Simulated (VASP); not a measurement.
Set up this calculation in VASP 6.6.1, as the native input.

```yaml
Task: single point
Functional: PBE
Potentials_or_basis: VASP PAW PBE potentials, release 64 (Sc_sv, S)
Cutoff: 500 eV
k_mesh: 4 × 4 × 4
Occupations: gaussian, width 0.2 eV
Spin: no spin polarisation
Dipole_correction: no
Further_INCAR_settings: ALGO = Normal; EDIFF = 1e-06; NBANDS = 40
```

The structure of Sc5S lies in POSCAR:

```
Sc5S
1.0
    0.0000000000      4.1900643968      4.1900643968
    4.1900643968      0.0000000000      4.1900643968
    4.1900643968      4.1900643968      0.0000000000
Sc S
5 1
Direct
    0.3774660022      0.8676019935      0.3774660022
    0.3774660022      0.3774660022      0.3774660022
    0.7500000000      0.7500000000      0.7500000000
    0.8676019935      0.3774660022      0.3774660022
    0.3774660022      0.3774660022      0.8676019935
    0.0000000000      0.0000000000      0.0000000000
```

The cell was generated, and may not be a known phase.

These files were run (other wordings do the same):

INCAR

```
SYSTEM = Sc5S
  PREC = Accurate
  ENCUT = 500
  EDIFF = 1E-6
  ISMEAR = 0
  SIGMA = 0.2
  LREAL = .FALSE.
  LASPH = .TRUE.
  NELM = 120
  ALGO = Normal
  ISIF = 2
  LWAVE = .FALSE.
  LCHARG = .FALSE.
  GGA = PE
  NBANDS = 40
  GGA_COMPAT = .FALSE.
```

KPOINTS

```
regular mesh
0
G
  4 4 4
  0 0 0
```

Potentials or basis: VASP PAW PBE potentials, release 64 (Sc_sv, S).

The run is started by

```bash
$ cat potpaw_PBE.64/Sc_sv/POTCAR potpaw_PBE.64/S/POTCAR > POTCAR
$ mpirun -np 1 vasp_std > vasp.out
```

It gave:

```json
{
 "Pressure": "0.2 GPa",
 "Largest force": "0.009 eV/Å",
 "Band gap on the k mesh": "zero (an odd number of electrons rules out a gap without spin polarisation)"
}
```

It took 70 s on 1 thread of Intel(R) Xeon(R) Processor (Emerald Rapids), on a shared host, peak memory 0.32 GiB.
